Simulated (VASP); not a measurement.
# Sn (P6_3/mmc) in VASP: further runs

The runs below take Sn through single point, with r2SCAN.

All numbers are computed with VASP 6.6.1; they aren't measurements. Logs are shortened: lines on timing, memory, paths and dates and some standing lists are left out, and cuts for length are marked.

### Step 1. The cell of the first run

It takes space group P6_3/mmc (No. 194, hexagonal). The conventional cell has a = 2.666 Å, b = 2.666 Å, c = 4.210 Å, α = 90.00°, β = 90.00°, γ = 120.00°. Within 3.4 Å of Sn (site symmetry -6m2) lie 12 Sn at 2.61 to 2.67 Å.

This isn't the form of Sn at room conditions, which is tetragonal (white tin).

### Step 2. Single point, r2SCAN

POSCAR

```
Sn
1.0
    2.6660218809      0.0000000000      0.0000000000
   -1.3330109405      2.3088426759      0.0000000000
    0.0000000000      0.0000000000      4.2101657510
Sn
2
Direct
    0.3333333333      0.6666666667      0.2500000000
    0.6666666667      0.3333333333      0.7500000000
```

INCAR.step1

```
SYSTEM = Sn
PREC = Accurate
ENCUT = 520
ISMEAR = 0
SIGMA = 0.1
LREAL = .False.
LASPH = .True.
NELM = 80
NBANDS = 21
GGA = PE
ALGO = Normal
EDIFF = 1E-4
LWAVE = .True.
LCHARG = .False.
```

INCAR.step2

```
SYSTEM = Sn
PREC = Accurate
ENCUT = 520
EDIFF = 1E-6
ISMEAR = 0
SIGMA = 0.1
LREAL = .False.
LASPH = .True.
NELM = 80
ALGO = Normal
ISIF = 2
LWAVE = .False.
LCHARG = .False.
METAGGA = R2SCAN
LMIXTAU = .True.
NBANDS = 21
ISTART = 1
```

KPOINTS

```
Automatic mesh
0
Gamma
  6 6 4
  0 0 0
```

Potentials or basis: VASP PAW PBE potentials, release 64 (Sn_d).

Started as:

```console
$ cat potpaw_PBE.64/Sn_d/POTCAR > POTCAR
$ cp INCAR.step1 INCAR
$ mpirun -np 1 vasp_std > vasp.out
$ cp INCAR.step2 INCAR
$ mpirun -np 1 vasp_std > vasp.out
```

OUTCAR:

```text
SYSTEM = Sn
   PREC = Accurate
   ENCUT = 520
   EDIFF = 1E-6
   ISMEAR = 0
   LREAL = .False.
   LASPH = .True.
   NELM = 80
   ISIF = 2
   METAGGA = R2SCAN
   ISTART = 1

 ion  position               nearest neighbor table
   1  0.333  0.667  0.250-   2 2.61   2 2.61   2 2.61   2 2.61   2 2.61   2 2.61   2 3.73   2 3.73
                             2 3.73   2 3.73   2 3.73   2 3.73
   2  0.667  0.333  0.750-   1 2.61   1 2.61   1 2.61   1 2.61   1 2.61   1 2.61   1 3.73   1 3.73
                             1 3.73   1 3.73   1 3.73   1 3.73

  LATTYP: Found a hexagonal cell.
 ALAT       =     2.6660218809
 C/A-ratio  =     1.5791939973

  Lattice vectors:

 A1 = (   2.6660218809,   0.0000000000,   0.0000000000)
 A2 = (  -1.3330109405,   2.3088426759,   0.0000000000)
 A3 = (   0.0000000000,   0.0000000000,   4.2101657510)

Analysis of symmetry for initial positions (statically):
=====================================================================
 Subroutine PRICEL returns:
 Original cell was already a primitive cell.

 Routine SETGRP: Setting up the symmetry group for a
 hexagonal supercell.

 Subroutine GETGRP returns: Found 24 space group operations
 (whereof 12 operations were pure point group operations)
 out of a pool of 24 trial point group operations.

The static configuration has the point symmetry D_3d.
 The point group associated with its full space group is D_6h.

Analysis of symmetry for dynamics (positions and initial velocities):
=====================================================================
 Subroutine PRICEL returns:
 Original cell was already a primitive cell.

 Routine SETGRP: Setting up the symmetry group for a
 hexagonal supercell.

 Subroutine GETGRP returns: Found 24 space group operations
 (whereof 12 operations were pure point group operations)
 out of a pool of 24 trial point group operations.

The dynamic configuration has the point symmetry D_3d.
 The point group associated with its full space group is D_6h.

 Subroutine INISYM returns: Found 24 space group operations
 (whereof 12 operations are pure point group operations),
 and found     1 'primitive' translations

----------------------------------------------------------------------------------------

                                     Primitive cell

  volume of cell :      25.9154

  direct lattice vectors                    reciprocal lattice vectors
     2.666021881  0.000000000  0.000000000     0.375090695  0.216558714  0.000000000
    -1.333010940  2.308842676  0.000000000     0.000000000  0.433117427  0.000000000
     0.000000000  0.000000000  4.210165751     0.000000000  0.000000000  0.237520340

  length of vectors
     2.666021881  2.666021881  4.210165751     0.433117427  0.433117427  0.237520340

  position of ions in fractional coordinates (direct lattice)
     0.333333333  0.666666667  0.250000000
     0.666666667  0.333333333  0.750000000

  ion indices of the primitive-cell ions
   primitive index   ion index
                 1           1
                 2           2

----------------------------------------------------------------------------------------

 KPOINTS: Automatic mesh

Automatic generation of k-mesh.
 Grid dimensions read from file:
 generate k-points for:    6    6    4

 Generating k-lattice:

  Cartesian coordinates                     Fractional coordinates (reciprocal lattice)
     0.062515116  0.036093119  0.000000000     0.166666667  0.000000000  0.000000000
     0.000000000  0.072186238  0.000000000     0.000000000  0.166666667  0.000000000
     0.000000000  0.000000000  0.059380085     0.000000000  0.000000000  0.250000000

  Length of vectors
     0.072186238  0.072186238  0.059380085

  Shift w.r.t. Gamma in fractional coordinates (k-lattice)
     0.000000000  0.000000000  0.000000000

 Subroutine IBZKPT returns following result:
 ===========================================

 Found     21 irreducible k-points:

 Following reciprocal coordinates:
            Coordinates               Weight
  0.000000  0.000000  0.000000      1.000000
  0.166667  0.000000  0.000000      6.000000
  0.333333  0.000000  0.000000      6.000000
  0.500000  0.000000  0.000000      3.000000
  0.166667  0.166667  0.000000      6.000000
  0.333333  0.166667  0.000000     12.000000
[... 13 lines left out ...]
  0.333333  0.166667  0.500000     12.000000
  0.333333  0.333333  0.500000      2.000000
   k-points           NKPTS =     21   k-points in BZ     NKDIM =     21   number of bands    NBANDS=     21
   number of dos      NEDOS =    301   number of ions     NIONS =      2
   total plane-waves  NPLWV =  12800
   dimension x,y,z NGX =    20 NGY =   20 NGZ =   32
   dimension x,y,z NGXF=    40 NGYF=   40 NGZF=   64
   ions per type =               2
   NGX,Y,Z   is equivalent  to a cutoff of  12.47, 12.47, 12.64 a.u.
   NGXF,Y,Z  is equivalent  to a cutoff of  24.94, 24.94, 25.27 a.u.
 SYSTEM =  Sn
   PREC   = accura    normal or accurate (medium, high low for compatibility)
   ISTART =      1    job   : 0-new  1-cont  2-samecut
   ICHARG =      0    charge: 1-file 2-atom 10-const
   ISPIN  =      1    spin polarized calculation?
   LNONCOLLINEAR =      F non collinear calculations
   LSORBIT =      F    spin-orbit coupling
   LASPH  =      T    aspherical Exc in radial PAW
   ENCUT  =  520.0 eV  38.22 Ry    6.18 a.u.   4.96  4.96  7.83*2*pi/ulx,y,z
   NELM   =     80;   NELMIN=  2; NELMDL=  0     # of ELM steps
   EDIFF  = 0.1E-05   stopping-criterion for ELM
   LREAL  =      F    real-space projection
   EDIFFG = 0.1E-04   stopping-criterion for IOM
   NSW    =      0    number of steps for IOM
   IBRION =     -1    ionic relax: 0-MD 1-quasi-New 2-CG
   NFREE  =      0    steps in history (QN), initial steepest desc. (CG)
   ISIF   =      2    stress and relaxation
   ISYM   =      2    0-nonsym 1-usesym 2-fastsym
   POTIM  = 0.5000    time-step for ionic-motion
   TEBEG  =    0.0;   TEEND  =   0.0 temperature during run
   PSTRESS=    0.0 pullay stress
   NELECT =      28.0000    total number of electrons
   NUPDOWN=      -1.0000    fix difference up-down
   EMIN   =  10.00;   EMAX   =-10.00  energy-range for DOS
   EFERMI =   0.00;   METHOD = LEGACY
   ISMEAR =     0;   SIGMA  =   0.10  broadening in eV -4-tet -1-fermi 0-gaus
   EFERMI_NEDOS =   21; number of points for ismear=-14 and -15
   IALGO  =     38    algorithm
   IMIX   =      4    mixing-type and parameters
     AMIX     =   0.40;   BMIX     =  1.00
     AMIX_MAG =   1.60;   BMIX_MAG =  1.00
  volume/ion in A,a.u.               =      12.96        87.44
  Fermi-wavevector in a.u.,A,eV,Ry     =   1.679868  3.174490 38.395038  2.821956
  Thomas-Fermi vector in A             =   2.763703
   LORBIT       =      0    0 simple, 1 ext, 2 COOP (PROOUT), +10 PAW based schemes
   METAGGA = R2SCAN    functional components
   LHFCALC =     F    Hartree Fock is set to
   AEXX    =    0.0000 exact exchange contribution
   IVDW    =     0    specifies the selected vdW correction
   LEPSILON=     F    determine dielectric tensor
   LRPA    =     F    only Hartree local field effects (RPA)
 non-spin polarized calculation
 Gauss-broadening in eV      SIGMA  =   0.10
  energy-cutoff  :      520.00
  volume of cell :       25.92
 maximum number of plane-waves:       720
 NGX is ok and might be reduce to    20
   NGX =  9   NGY =  9   NGZ = 15

 number of electron      27.9999998 magnetization

 Free energy of the ion-electron system (eV)
  ---------------------------------------------------
  ext. energy  EPLUGINS =         0.00000000
  ---------------------------------------------------
  free energy    TOTEN  =       -39.27651327 eV

  energy without entropy =      -39.27079657  energy(sigma->0) =      -39.27365492

 E-fermi :  21.7438     XC(G=0): -15.8440

 val. band max:       21.6390838439   @ k =   0.5000   0.0000   0.0000
 cond. band min:      21.7490669051   @ k =   0.3333   0.3333   0.0000
 fundamental gap:      0.1099830612
 Fermi energy:        21.7437647773

 k-point     1 :       0.0000    0.0000    0.0000
  band No.  band energies     occupation
      1      -3.4193      2.00000
      2      -2.7998      2.00000
      3      -2.7640      2.00000
      4      -2.7640      2.00000
      5      -2.6139      2.00000
      6      -2.6139      2.00000
[... 13 lines left out ...]
     20      34.8585      0.00000
     21      38.3981      0.00000

 k-point     2 :       0.1667    0.0000    0.0000
  band No.  band energies     occupation
      1      -3.3267      2.00000
      2      -2.9496      2.00000
      3      -2.7052      2.00000
      4      -2.6554      2.00000
      5      -2.6481      2.00000
      6      -2.4975      2.00000
[... 13 lines left out ...]
     20      36.4002      0.00000
     21      38.0010      0.00000

 k-point     3 :       0.3333    0.0000    0.0000
  band No.  band energies     occupation
      1      -3.5809      2.00000
      2      -3.1663      2.00000
      3      -2.9926      2.00000
      4      -2.8632      2.00000
      5      -2.4987      2.00000
      6      -2.2801      2.00000
[... 13 lines left out ...]
     20      34.2573      0.00000
     21      37.6705      0.00000

 k-point     4 :       0.5000    0.0000    0.0000
  band No.  band energies     occupation
      1      -3.7414      2.00000
      2      -3.4120      2.00000
      3      -3.0982      2.00000
      4      -2.9592      2.00000
      5      -2.3927      2.00000
      6      -2.3455      2.00000
[... 13 lines left out ...]
     20      32.6590      0.00000
     21      37.5995      0.00000

 k-point     5 :       0.1667    0.1667    0.0000
  band No.  band energies     occupation
      1      -3.2135      2.00000
      2      -3.1376      2.00000
      3      -3.0347      2.00000
      4      -2.8171      2.00000
      5      -2.5063      2.00000
      6      -2.3101      2.00000
[... 13 lines left out ...]
     20      35.3009      0.00000
     21      37.6838      0.00000
[... 310 lines left out ...]
     20      30.4108      0.00000
     21      35.3299      0.00000

 k-point    19 :       0.1667    0.1667    0.5000
  band No.  band energies     occupation
      1      -3.2238      2.00000
      2      -3.2238      2.00000
      3      -2.7969      2.00000
      4      -2.7969      2.00000
      5      -2.4767      2.00000
      6      -2.4767      2.00000
[... 13 lines left out ...]
     20      36.1507      0.00000
     21      37.6143      0.00000

 k-point    20 :       0.3333    0.1667    0.5000
  band No.  band energies     occupation
      1      -3.3234      2.00000
      2      -3.3234      2.00000
      3      -2.9792      2.00000
      4      -2.9792      2.00000
      5      -2.4203      2.00000
      6      -2.4203      2.00000
[... 13 lines left out ...]
     20      34.9129      0.00000
     21      36.6573      0.00000

 k-point    21 :       0.3333    0.3333    0.5000
  band No.  band energies     occupation
      1      -3.2511      2.00000
      2      -3.2511      2.00000
      3      -2.7328      2.00000
      4      -2.7328      2.00000
      5      -2.4095      2.00000
      6      -2.4095      2.00000
[... 13 lines left out ...]
     20      33.5833      0.00000
     21      36.1061      0.00000

------------------------ aborting loop because EDIFF is reached ----------------------------------------

  FORCE on cell =-STRESS in cart. coord.  units (eV):
  Direction    XX          YY          ZZ          XY          YZ          ZX
  --------------------------------------------------------------------------------------
  -------------------------------------------------------------------------------------
  Total       34.9130656     34.9130656     39.5883192     -0.0000000     -0.0000000      0.0000000
  in kB     2158.4466651   2158.4466651   2447.4870429     -0.0000000     -0.0000000      0.0000000
  external PRESSURE =    2254.7934577 kB  Pullay stress =       0.0000000 kB

 VOLUME and BASIS-vectors are now :
 -----------------------------------------------------------------------------
  energy-cutoff  :      520.00
  volume of cell :       25.92
      direct lattice vectors                 reciprocal lattice vectors
     2.666021881  0.000000000  0.000000000     0.375090695  0.216558714  0.000000000
    -1.333010940  2.308842676  0.000000000     0.000000000  0.433117427  0.000000000
     0.000000000  0.000000000  4.210165751     0.000000000  0.000000000  0.237520340

 POSITION                                       TOTAL-FORCE (eV/Angst)
 -----------------------------------------------------------------------------------
     -0.00000      1.53923      1.05254         0.000000     -0.000000      0.000000
      1.33301      0.76961      3.15762        -0.000000      0.000000     -0.000000
 -----------------------------------------------------------------------------------
    total drift:                               -0.000000      0.000000      0.000000

  FREE ENERGIE OF THE ION-ELECTRON SYSTEM (eV)
  ---------------------------------------------------
  free  energy   TOTEN  =       -39.2765132671 eV

  energy  without entropy=      -39.2707965683  energy(sigma->0) =      -39.27365492
```

Wall time 20 s (1 thread of Intel Xeon 6975P-C (Granite Rapids), shared host); peak memory 0.14 GiB.

What came out:

```
Free energy            : -39.2765 eV
Pressure               : 225.5 GPa
Band gap on the k mesh : zero (bands 14 and 15 overlap by 14.55 eV)
```

Levels at points of the mesh, in eV from the Fermi level:
```csv
k point,band 11,band 12,band 13,band 14,band 15,band 16,band 17,band 18
"(0.00, 0.00, 0.00)",-20.41,-10.84,-8.24,9.34,10.29,10.29,11.50,12.29
"(0.50, 0.00, 0.00)",-11.63,-11.20,-2.90,-2.50,-0.10,0.67,1.83,8.43
"(0.00, 0.00, 0.50)",-17.76,-17.76,2.78,2.78,9.63,9.63,11.90,11.90
"(0.50, 0.00, 0.50)",-10.13,-10.13,-7.37,-7.37,5.18,5.18,7.34,7.34
```

Caveat: the k points lie up to 0.45 Å⁻¹ apart, too coarse for converged energies and pressures of a metal; the PAW data sets were made with another functional, which shifts forces and pressure a little; spin-orbit coupling is left out, which moves the levels of the heavy elements.

(Part 1 of 2 ends here.)

The gap in the log of VASP goes by the Fermi energy; the results here count the filled bands.